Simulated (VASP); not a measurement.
# MoS2 in VASP: single point with LDA

Aim: the single point of MoS2 with LDA.

Everything below comes from runs of VASP 6.6.1. Logs are shortened: lines on timing, memory, paths and dates and some standing lists are left out, and cuts for length are marked.

## Step 1: The cell of the first run

The cell holds a slab with vacuum, 3 atoms: a = 3.184 Å, b = 3.184 Å, c = 17.335 Å, α = 90.00°, β = 90.00°, γ = 120.00°.

## Step 2: Single point, LDA

Input file INCAR:

```
SYSTEM = MoS2
PREC = Accurate ; ENCUT = 500
EDIFF = 1E-6 ; ISMEAR = 1
SIGMA = 0.1 ; LREAL = .False.
LASPH = .True. ; NELM = 120
ALGO = Normal ; ISIF = 2
LWAVE = .False. ; LCHARG = .True.
LELF = .True. ; LVHAR = .True.
NBANDS = 20 ; GGA_COMPAT = .False.
```

Input file KPOINTS:

```
regular mesh
0
Gamma
  9 9 2
  0 0 0
```

Input file POSCAR:

```
MoS2
1.0
    3.1841260800      0.0000000000      0.0000000000
   -1.5920630400      2.7575340800      0.0000000000
    0.0000000000      0.0000000000     17.3345999500
Mo S
1 2
Direct
    0.0000000000      0.0000000000      0.0000000000
    0.3333333300      0.6666666700      0.0894929800
    0.3333333300      0.6666666700      0.9105070200
```

Potentials or basis: VASP PAW LDA potentials, release 64 (Mo_sv, S).

Run with:

```
$ cat potpaw_LDA.64/Mo_sv/POTCAR potpaw_LDA.64/S/POTCAR > POTCAR
$ mpirun -np 1 vasp_std > vasp.out
```

OUTCAR:

```text
SYSTEM = MoS2
   PREC = Accurate
   ENCUT = 500
   EDIFF = 1E-6
   ISMEAR = 1
   LREAL = .False.
   LASPH = .True.
   NELM = 120
   ISIF = 2

 ion  position               nearest neighbor table
   1  0.000  0.000  0.000-   2 2.41   3 2.41   2 2.41   3 2.41   2 2.41   3 2.41
   2  0.333  0.667  0.089-   1 2.41   1 2.41   1 2.41
   3  0.333  0.667  0.911-   1 2.41   1 2.41   1 2.41

  LATTYP: Found a hexagonal cell.
 ALAT       =     3.1841260800
 C/A-ratio  =     5.4440683297

  Lattice vectors:

 A1 = (   3.1841260800,   0.0000000000,   0.0000000000)
 A2 = (  -1.5920630400,   2.7575340800,   0.0000000000)
 A3 = (   0.0000000000,   0.0000000000,  17.3345999500)

Analysis of symmetry for initial positions (statically):
=====================================================================
 Subroutine PRICEL returns:
 Original cell was already a primitive cell.

 Routine SETGRP: Setting up the symmetry group for a
 hexagonal supercell.

 Subroutine GETGRP returns: Found 12 space group operations
 (whereof 12 operations were pure point group operations)
 out of a pool of 24 trial point group operations.

The static configuration has the point symmetry D_3h.

Analysis of symmetry for dynamics (positions and initial velocities):
=====================================================================
 Subroutine PRICEL returns:
 Original cell was already a primitive cell.

 Routine SETGRP: Setting up the symmetry group for a
 hexagonal supercell.

 Subroutine GETGRP returns: Found 12 space group operations
 (whereof 12 operations were pure point group operations)
 out of a pool of 24 trial point group operations.

The dynamic configuration has the point symmetry D_3h.

 Subroutine INISYM returns: Found 12 space group operations
 (whereof 12 operations are pure point group operations),
 and found     1 'primitive' translations

----------------------------------------------------------------------------------------

                                     Primitive cell

  volume of cell :     152.2036

  direct lattice vectors                    reciprocal lattice vectors
     3.184126080  0.000000000  0.000000000     0.314057916  0.181321422  0.000000000
    -1.592063040  2.757534080  0.000000000     0.000000000  0.362642844  0.000000000
     0.000000000  0.000000000 17.334599950     0.000000000  0.000000000  0.057688092

  length of vectors
[... 80 lines left out ...]
   LASPH  =      T    aspherical Exc in radial PAW
   ENCUT  =  500.0 eV  36.75 Ry    6.06 a.u.   5.81  5.81 31.60*2*pi/ulx,y,z
   NELM   =    120;   NELMIN=  2; NELMDL= -5     # of ELM steps
   EDIFF  = 0.1E-05   stopping-criterion for ELM
   LREAL  =      F    real-space projection
   EDIFFG = 0.1E-04   stopping-criterion for IOM
   NSW    =      0    number of steps for IOM
   IBRION =     -1    ionic relax: 0-MD 1-quasi-New 2-CG
   NFREE  =      0    steps in history (QN), initial steepest desc. (CG)
   ISIF   =      2    stress and relaxation
   ISYM   =      2    0-nonsym 1-usesym 2-fastsym
   POTIM  = 0.5000    time-step for ionic-motion
   TEBEG  =    0.0;   TEEND  =   0.0 temperature during run
   PSTRESS=    0.0 pullay stress
   NELECT =      26.0000    total number of electrons
   NUPDOWN=      -1.0000    fix difference up-down
   EMIN   =  10.00;   EMAX   =-10.00  energy-range for DOS
   EFERMI =   0.00;   METHOD = LEGACY
   ISMEAR =     1;   SIGMA  =   0.10  broadening in eV -4-tet -1-fermi 0-gaus
   EFERMI_NEDOS =   21; number of points for ismear=-14 and -15
   IALGO  =     38    algorithm
   IMIX   =      4    mixing-type and parameters
     AMIX     =   0.40;   BMIX     =  1.00
     AMIX_MAG =   1.60;   BMIX_MAG =  1.00
  volume/ion in A,a.u.               =      50.73       342.37
  Fermi-wavevector in a.u.,A,eV,Ry     =   0.908359  1.716550 11.226391  0.825116
  Thomas-Fermi vector in A             =   2.032276
   LORBIT       =      0    0 simple, 1 ext, 2 COOP (PROOUT), +10 PAW based schemes
   GGA     = CA    functional components
   LHFCALC =     F    Hartree Fock is set to
   AEXX    =    0.0000 exact exchange contribution
   IVDW    =     0    specifies the selected vdW correction
   LEPSILON=     F    determine dielectric tensor
   LRPA    =     F    only Hartree local field effects (RPA)
 non-spin polarized calculation
 Methfessel and Paxton  Order N= 1 SIGMA  =   0.10
  energy-cutoff  :      500.00
  volume of cell :      152.20
 maximum number of plane-waves:      3890
 NGX is ok and might be reduce to    24

 number of electron      25.9999998 magnetization

 Free energy of the ion-electron system (eV)
  ---------------------------------------------------
  ext. energy  EPLUGINS =         0.00000000
  ---------------------------------------------------
  free energy    TOTEN  =       -24.32217975 eV

  energy without entropy =      -24.32306554  energy(sigma->0) =      -24.32247502

 E-fermi :  -1.5825     XC(G=0):  -4.4949

 val. band max:       -1.6139473568   @ k =   0.0000   0.0000   0.0000
 cond. band min:      -0.0199361504   @ k =   0.3333   0.3333   0.0000
 fundamental gap:      1.5940112064
 Fermi energy:        -1.5824515589

 k-point     1 :       0.0000    0.0000    0.0000
  band No.  band energies     occupation
      1     -62.1420      2.00000
      2     -36.4874      2.00000
      3     -36.2685      2.00000
      4     -36.2685      2.00000
      5     -15.6710      2.00000
      6     -14.3149      2.00000
[... 541 lines left out ...]
     19       5.9171      0.00000
     20       7.8639      0.00000

------------------------ aborting loop because EDIFF is reached ----------------------------------------

  FORCE on cell =-STRESS in cart. coord.  units (eV):
  Direction    XX          YY          ZZ          XY          YZ          ZX
  --------------------------------------------------------------------------------------
  -------------------------------------------------------------------------------------
  Total       -2.2384401     -2.2384401     -1.2105591     -0.0000000      0.0000000     -0.0000000
  in kB      -23.5630271    -23.5630272    -12.7429980     -0.0000000      0.0000000     -0.0000000
  external PRESSURE =     -19.9563508 kB  Pullay stress =       0.0000000 kB

 VOLUME and BASIS-vectors are now :
 -----------------------------------------------------------------------------
  energy-cutoff  :      500.00
  volume of cell :      152.20
      direct lattice vectors                 reciprocal lattice vectors
     3.184126080  0.000000000  0.000000000     0.314057916  0.181321422  0.000000000
    -1.592063040  2.757534080  0.000000000     0.000000000  0.362642844  0.000000000
     0.000000000  0.000000000 17.334599950     0.000000000  0.000000000  0.057688092

 POSITION                                       TOTAL-FORCE (eV/Angst)
 -----------------------------------------------------------------------------------
      0.00000      0.00000      0.00000         0.000000     -0.000000      0.000000
     -0.00000      1.83836      1.55133        -0.000000      0.000000     -0.381592
     -0.00000      1.83836     15.78327        -0.000000      0.000000      0.381592
 -----------------------------------------------------------------------------------
    total drift:                                0.000016     -0.000009     -0.000000

  FREE ENERGIE OF THE ION-ELECTRON SYSTEM (eV)
  ---------------------------------------------------
  free  energy   TOTEN  =       -24.3221797538 eV

  energy  without entropy=      -24.3230655399  energy(sigma->0) =      -24.32247502
```

OSZICAR:

```text
N       E                     dE             d eps       ncg     rms          rms(c)
DAV:   1     0.151656858272E+03    0.15166E+03   -0.12025E+04  1216   0.105E+03
DAV:   2    -0.153014406311E+02   -0.16696E+03   -0.16306E+03  1220   0.255E+02
DAV:   3    -0.256453809713E+02   -0.10344E+02   -0.10223E+02  1204   0.549E+01
[... 14 lines left out ...]
DAV:  18    -0.243221523125E+02   -0.29442E-04   -0.86395E-07   892   0.290E-03    0.140E-03
DAV:  19    -0.243221730966E+02   -0.20784E-04   -0.12303E-06   884   0.280E-03    0.851E-04
DAV:  20    -0.243221778776E+02   -0.47810E-05   -0.22071E-07   916   0.119E-03    0.139E-04
DAV:  21    -0.243221795423E+02   -0.16647E-05   -0.85037E-08   780   0.675E-04    0.136E-04
DAV:  22    -0.243221797538E+02   -0.21154E-06   -0.74846E-09   692   0.303E-04
   1 F= -.24322180E+02 E0= -.24322475E+02  d E =0.885786E-03
```

Wall time 95 s (1 thread of Intel Xeon 8481C, shared host); peak memory 0.23 GiB.

Results:

```
Free energy            : -24.3222 eV
Largest force          : 0.382 eV/Å
Band gap on the k mesh : 1.59 eV (least direct gap 1.66 eV)
```

Forces on the atoms (eV/Å):
```
Mo   0.000  0.000  0.000
S    0.000  0.000 -0.382
S    0.000  0.000  0.382
```

Caveat: there is no dipole correction, which matters where the two faces differ.
